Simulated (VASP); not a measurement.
# SnTe (I4mm) in VASP: notebook

SnTe is run at these levels: PBE+D3(BJ); tasks: single point.

All numbers are computed with VASP 6.6.1; they aren't measurements. Logs are shortened: lines on timing, memory, paths and dates and some standing lists are left out, and cuts for length are marked.

## 1. The cell of the first run

Symmetry: I4mm, No. 107, tetragonal system. Conventional cell: a = 4.456 Å, b = 4.456 Å, c = 6.302 Å, α = 90.00°, β = 90.00°, γ = 90.00°. Sn (site symmetry 4mm) has 6 Te at 3.13 to 3.17 Å within 4.1 Å. Te (site symmetry 4mm) has 6 Sn at 3.13 to 3.17 Å within 4.1 Å.

## 2. Single point, PBE+D3(BJ)

File INCAR:

```
ALGO = Normal ; EDIFF = 1E-6
ENCUT = 500 ; GGA = PE
GGA_COMPAT = F ; ISIF = 2
ISMEAR = 0 ; IVDW = 12
LASPH = T ; LCHARG = F
LREAL = F ; LWAVE = F
NBANDS = 17 ; NELM = 120
PREC = Accurate ; SIGMA = 0.01
```

File KPOINTS:

```
k-points
0
Gamma
  6 6 6
```

File POSCAR:

```
SnTe
1.0
    0.0000000000      3.1508500000      3.1508500000
    3.1508500000      0.0000000000      3.1508500000
    3.1508500000      3.1508500000      0.0000000000
Sn Te
1 1
Direct
    0.0000000000      0.0000000000      0.0000000000
    0.5031737468      0.4968262532      0.5031737468
```

Potentials or basis: VASP PAW PBE potentials, release 64 (Sn_d, Te).

The run is started by

```
$ cat potpaw_PBE.64/Sn_d/POTCAR potpaw_PBE.64/Te/POTCAR > POTCAR
$ mpirun -np 1 vasp_std > vasp.out
```

OUTCAR:

```text
EDIFF = 1E-6
   ENCUT = 500
   GGA = PE
   ISIF = 2
   ISMEAR = 0
   IVDW = 12
   LASPH = T
   LREAL = F
   NELM = 120
   PREC = Accurate
 IVDW          = 12

 ion  position               nearest neighbor table
   1  0.000  0.000  0.000-   2 3.13   2 3.15   2 3.15   2 3.15   2 3.15   2 3.17
   2  0.503  0.497  0.503-   1 3.13   1 3.15   1 3.15   1 3.15   1 3.15   1 3.17

  LATTYP: Found a face centered cubic cell.
 ALAT       =     6.3017000000

  Lattice vectors:

 A1 = (   0.0000000000,   3.1508500000,   3.1508500000)
 A2 = (   3.1508500000,   0.0000000000,   3.1508500000)
 A3 = (   3.1508500000,   3.1508500000,   0.0000000000)

Analysis of symmetry for initial positions (statically):
=====================================================================
 Subroutine PRICEL returns:
 Original cell was already a primitive cell.

 Routine SETGRP: Setting up the symmetry group for a
 face centered cubic supercell.

 Subroutine GETGRP returns: Found  8 space group operations
 (whereof  8 operations were pure point group operations)
 out of a pool of 48 trial point group operations.

The static configuration has the point symmetry C_4v.

Analysis of symmetry for dynamics (positions and initial velocities):
=====================================================================
 Subroutine PRICEL returns:
 Original cell was already a primitive cell.

 Routine SETGRP: Setting up the symmetry group for a
 face centered cubic supercell.

 Subroutine GETGRP returns: Found  8 space group operations
 (whereof  8 operations were pure point group operations)
 out of a pool of 48 trial point group operations.

The dynamic configuration has the point symmetry C_4v.

 Subroutine INISYM returns: Found  8 space group operations
 (whereof  8 operations are pure point group operations),
 and found     1 'primitive' translations

----------------------------------------------------------------------------------------

                                     Primitive cell

  volume of cell :      62.5624

  direct lattice vectors                    reciprocal lattice vectors
     0.000000000  3.150850000  3.150850000    -0.158687338  0.158687338  0.158687338
     3.150850000  0.000000000  3.150850000     0.158687338 -0.158687338  0.158687338
     3.150850000  3.150850000  0.000000000     0.158687338  0.158687338 -0.158687338

  length of vectors
     4.455974803  4.455974803  4.455974803     0.274854533  0.274854533  0.274854533

  position of ions in fractional coordinates (direct lattice)
     0.000000000  0.000000000  0.000000000
     0.503173747  0.496826253  0.503173747

  ion indices of the primitive-cell ions
   primitive index   ion index
                 1           1
                 2           2

----------------------------------------------------------------------------------------

 KPOINTS: k-points

Automatic generation of k-mesh.
 Grid dimensions read from file:
 generate k-points for:    6    6    6

 Generating k-lattice:

  Cartesian coordinates                     Fractional coordinates (reciprocal lattice)
    -0.026447890  0.026447890  0.026447890     0.166666667  0.000000000  0.000000000
     0.026447890 -0.026447890  0.026447890     0.000000000  0.166666667  0.000000000
     0.026447890  0.026447890 -0.026447890     0.000000000  0.000000000  0.166666667

  Length of vectors
     0.045809089  0.045809089  0.045809089

  Shift w.r.t. Gamma in fractional coordinates (k-lattice)
     0.000000000  0.000000000  0.000000000

 Subroutine IBZKPT returns following result:
 ===========================================

 Found     30 irreducible k-points:

 Following reciprocal coordinates:
            Coordinates               Weight
  0.000000  0.000000  0.000000      1.000000
  0.166667  0.000000  0.000000      8.000000
  0.333333  0.000000  0.000000      8.000000
  0.500000  0.000000  0.000000      4.000000
  0.166667  0.166667  0.000000      4.000000
  0.166667  0.000000  0.166667      2.000000
[... 16 lines left out ...]
  0.500000  0.333333  0.166667      8.000000
  0.166667  0.500000  0.333333      8.000000
 [... further k-points ...]
   k-points           NKPTS =     30   k-points in BZ     NKDIM =     30   number of bands    NBANDS=     17
   number of dos      NEDOS =    301   number of ions     NIONS =      2
   total plane-waves  NPLWV =  32768
   dimension x,y,z NGX =    32 NGY =   32 NGZ =   32
   dimension x,y,z NGXF=    64 NGYF=   64 NGZF=   64
   ions per type =               1   1
   NGX,Y,Z   is equivalent  to a cutoff of  11.94, 11.94, 11.94 a.u.
   NGXF,Y,Z  is equivalent  to a cutoff of  23.88, 23.88, 23.88 a.u.
 SYSTEM =  unknown system
   PREC   = accura    normal or accurate (medium, high low for compatibility)
   ISTART =      0    job   : 0-new  1-cont  2-samecut
   ICHARG =      2    charge: 1-file 2-atom 10-const
   ISPIN  =      1    spin polarized calculation?
   LNONCOLLINEAR =      F non collinear calculations
   LSORBIT =      F    spin-orbit coupling
   LASPH  =      T    aspherical Exc in radial PAW
   ENCUT  =  500.0 eV  36.75 Ry    6.06 a.u.   8.12  8.12  8.12*2*pi/ulx,y,z
   NELM   =    120;   NELMIN=  2; NELMDL= -5     # of ELM steps
   EDIFF  = 0.1E-05   stopping-criterion for ELM
   LREAL  =      F    real-space projection
   EDIFFG = 0.1E-04   stopping-criterion for IOM
   NSW    =      0    number of steps for IOM
   IBRION =     -1    ionic relax: 0-MD 1-quasi-New 2-CG
   NFREE  =      0    steps in history (QN), initial steepest desc. (CG)
   ISIF   =      2    stress and relaxation
   ISYM   =      2    0-nonsym 1-usesym 2-fastsym
   POTIM  = 0.5000    time-step for ionic-motion
   TEBEG  =    0.0;   TEEND  =   0.0 temperature during run
   PSTRESS=    0.0 pullay stress
   NELECT =      20.0000    total number of electrons
   NUPDOWN=      -1.0000    fix difference up-down
   EMIN   =  10.00;   EMAX   =-10.00  energy-range for DOS
   EFERMI =   0.00;   METHOD = LEGACY
   ISMEAR =     0;   SIGMA  =   0.01  broadening in eV -4-tet -1-fermi 0-gaus
   EFERMI_NEDOS =   21; number of points for ismear=-14 and -15
   IALGO  =     38    algorithm
   IMIX   =      4    mixing-type and parameters
     AMIX     =   0.40;   BMIX     =  1.00
     AMIX_MAG =   1.60;   BMIX_MAG =  1.00
  volume/ion in A,a.u.               =      31.28       211.10
  Fermi-wavevector in a.u.,A,eV,Ry     =   1.119387  2.115336 17.048485  1.253028
  Thomas-Fermi vector in A             =   2.256026
   LORBIT       =      0    0 simple, 1 ext, 2 COOP (PROOUT), +10 PAW based schemes
   GGA     = PE    functional components
   LHFCALC =     F    Hartree Fock is set to
   AEXX    =    0.0000 exact exchange contribution
   IVDW    =    12    specifies the selected vdW correction
   LEPSILON=     F    determine dielectric tensor
   LRPA    =     F    only Hartree local field effects (RPA)
 non-spin polarized calculation
 Gauss-broadening in eV      SIGMA  =   0.01
  energy-cutoff  :      500.00
  volume of cell :       62.56
 maximum number of plane-waves:      1639
   NGX = 17   NGY = 17   NGZ = 17

 number of electron      20.0000011 magnetization

 Free energy of the ion-electron system (eV)
  ---------------------------------------------------
  ext. energy  EPLUGINS =         0.00000000
  ---------------------------------------------------
  free energy    TOTEN  =        -7.54252863 eV

  energy without entropy =       -7.54252863  energy(sigma->0) =       -7.54252863

 E-fermi :   7.0091     XC(G=0):  -9.4996

 val. band max:        6.9585240139   @ k =   0.5000   0.0000   0.0000
 cond. band min:       7.0655446812   @ k =   0.5000   0.0000   0.0000
 fundamental gap:      0.1070206673
 Fermi energy:         7.0090708157

 k-point     1 :       0.0000    0.0000    0.0000
  band No.  band energies     occupation
      1     -14.9615      2.00000
      2     -14.9614      2.00000
      3     -14.9552      2.00000
      4     -14.9552      2.00000
      5     -14.9552      2.00000
      6      -5.8517      2.00000
[... 9 lines left out ...]
     16      11.7069      0.00000
     17      13.7745      0.00000

 k-point     2 :       0.1667    0.0000    0.0000
  band No.  band energies     occupation
      1     -14.9625      2.00000
      2     -14.9624      2.00000
      3     -14.9547      2.00000
      4     -14.9536      2.00000
      5     -14.9536      2.00000
      6      -5.6203      2.00000
[... 9 lines left out ...]
     16      12.2631      0.00000
     17      15.3640      0.00000

 k-point     3 :       0.3333    0.0000    0.0000
  band No.  band energies     occupation
      1     -14.9652      2.00000
      2     -14.9651      2.00000
      3     -14.9540      2.00000
      4     -14.9501      2.00000
      5     -14.9501      2.00000
      6      -5.0178      2.00000
[... 9 lines left out ...]
     16      13.7842      0.00000
     17      17.6563      0.00000

 k-point     4 :       0.5000    0.0000    0.0000
  band No.  band energies     occupation
      1     -14.9666      2.00000
      2     -14.9665      2.00000
      3     -14.9536      2.00000
      4     -14.9482      2.00000
      5     -14.9482      2.00000
      6      -4.5698      2.00000
[... 9 lines left out ...]
     16      15.7954      0.00000
     17      15.7954      0.00000
[... 343 lines left out ...]
      1     -14.9789      2.00000
      2     -14.9589      2.00000
      3     -14.9566      2.00000
      4     -14.9444      2.00000
      5     -14.9444      2.00000
      6      -4.2680      2.00000
[... 9 lines left out ...]
     16      17.5266      0.00000
     17      18.0621      0.00000

 k-point    23 :       0.5000    0.3333    0.1667
  band No.  band energies     occupation
      1     -14.9711      2.00000
      2     -14.9616      2.00000
      3     -14.9549      2.00000
      4     -14.9487      2.00000
      5     -14.9473      2.00000
      6      -4.5927      2.00000
[... 9 lines left out ...]
     16      15.3217      0.00000
     17      15.9850      0.00000

 k-point    24 :       0.1667    0.5000    0.3333
  band No.  band energies     occupation
      1     -14.9711      2.00000
      2     -14.9616      2.00000
      3     -14.9549      2.00000
      4     -14.9487      2.00000
      5     -14.9473      2.00000
      6      -4.5926      2.00000
[... 9 lines left out ...]
     16      15.3185      0.00000
     17      15.9874      0.00000

 [... further k-points ...]

------------------------ aborting loop because EDIFF is reached ----------------------------------------

 Edisp (eV)   -0.80183

 E8    (eV) :    -0.3779

  FORCE on cell =-STRESS in cart. coord.  units (eV):
  Direction    XX          YY          ZZ          XY          YZ          ZX
  --------------------------------------------------------------------------------------
  -------------------------------------------------------------------------------------
  Total       0.01560     0.01876     0.01560    -0.00000     0.00000     0.00000
  in kB       0.39943     0.48050     0.39943    -0.00000     0.00000     0.00000
  external pressure =        0.43 kB  Pullay stress =        0.00 kB

 VOLUME and BASIS-vectors are now :
 -----------------------------------------------------------------------------
  energy-cutoff  :      500.00
  volume of cell :       62.56
      direct lattice vectors                 reciprocal lattice vectors
     0.000000000  3.150850000  3.150850000    -0.158687338  0.158687338  0.158687338
     3.150850000  0.000000000  3.150850000     0.158687338 -0.158687338  0.158687338
     3.150850000  3.150850000  0.000000000     0.158687338  0.158687338 -0.158687338

 POSITION                                       TOTAL-FORCE (eV/Angst)
 -----------------------------------------------------------------------------------
      0.00000      0.00000      0.00000         0.000000     -0.015058      0.000000
      3.15085      3.17085      3.15085         0.000000      0.015058      0.000000
 -----------------------------------------------------------------------------------
    total drift:                               -0.000000     -0.000006     -0.000000

  FREE ENERGIE OF THE ION-ELECTRON SYSTEM (eV)
  ---------------------------------------------------
  free  energy   TOTEN  =        -8.3443634457 eV

  energy  without entropy=       -8.3443634457  energy(sigma->0) =       -8.34436345
```

Wall time 35 s (1 thread of Intel Xeon 8481C, shared host); peak memory 0.19 GiB.

What came out:

```
Free energy                : -8.3444 eV
Pressure                   : 0.0 GPa
Largest force              : 0.015 eV/Å
Band gap on the k mesh     : 0.11 eV
Dispersion energy per atom : -0.401 eV
```

Forces on the atoms (eV/Å):
```
Sn   0.000 -0.015  0.000
Te   0.000  0.015  0.000
```

Levels at points of the mesh, in eV from the valence-band top:
```tsv
k point	band 7	band 8	band 9	band 10	band 11	band 12	band 13	band 14
(0.00, 0.00, 0.00)	-4.68	-2.15	-2.15	-2.15	3.34	3.34	3.35	4.75
(0.50, 0.00, 0.00)	-8.34	-1.81	-1.81	0.00	0.11	0.36	0.36	7.77
(0.50, 0.50, 0.00)	-6.48	-5.58	-3.75	-3.75	2.17	4.92	4.92	6.38
(0.50, 0.00, 0.50)	-6.48	-5.58	-3.75	-3.75	2.17	4.92	4.92	6.39
```

Caveat: three body term missing; semilocal functionals underestimate gaps, and a narrow one can read as zero; spin-orbit coupling is left out, which moves the levels of the heavy elements.

(Part 1 of 2 ends here.)
